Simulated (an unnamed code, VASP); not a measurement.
## HfSi2N2 in VASP and in the unnamed code

```xyz
5
Lattice="2.9035 0.0000 0.0000 -1.4518 2.5145 0.0000 0.0000 0.0000 9.9096" Properties=species:S:1:pos:R:3 pbc="T T T"
Hf    0.0000    0.0000    0.0000
Si    1.4518    0.8382    7.3107
Si    0.0000    1.6763    2.5988
N     1.4518    0.8382    3.1980
N     0.0000    1.6763    6.7116
```

Change from the starting cell: species swapped into the BaCd2P2 type (P-3m1, No. 164).

Alike in both runs: task relaxation of cell and atoms; functional PBE; k mesh 12 × 12 × 4; occupations gaussian, width 0.1 eV; no spin polarisation.

```csv
,VASP,unnamed code
version,VASP 6.6.1,unnamed code
potentials or method,"VASP PAW PBE potentials, release 64 (Hf_pv, Si, N)","scalar-relativistic, plane waves, PAW"
plane-wave cutoff (eV),600,420
valence electrons in the cell,28,44
```

|  | VASP | unnamed code | unnamed code less VASP |
| --- | --- | --- | --- |
| gap on the k mesh at the Fermi level, each at its own relaxed structure (eV) | none | none | - |
| relaxed volume (Å³/atom) | 14.55 | 15.09 | +0.539 |
| relaxed length of the cell vector where the two differ most in proportion (Å) | 9.971 | 10.336 | +0.3653 |

A gap of «none» marks a metal or a gap that the smearing closes. VASP's potentials hold 28 valence electrons a cell and the unnamed code's 44, so a difference there can come from the potentials and not from the codes.

Spin-orbit coupling is off throughout.

Run times:

|  | VASP | unnamed code |
| --- | --- | --- |
| wall time | not given | 254 s |
| run on | 1 core | 1 thread |
| processor | Intel Xeon Platinum 8559C (Emerald Rapids) | Intel Xeon at 2.5 GHz (Skylake/Cascade Lake) |
| launch command | `mpirun -np 1 vasp_std > vasp.out` | `dft run input.yaml --threads 1 --pin off --max-ram 2560MiB --backend cpu --events-out ev --progress --plain --runs-dir out` |

Each time is that of a single run on a host shared with other jobs, which can slow it. The unnamed code's time covers its whole relaxation, of 12 steps. The unnamed code was a development build.
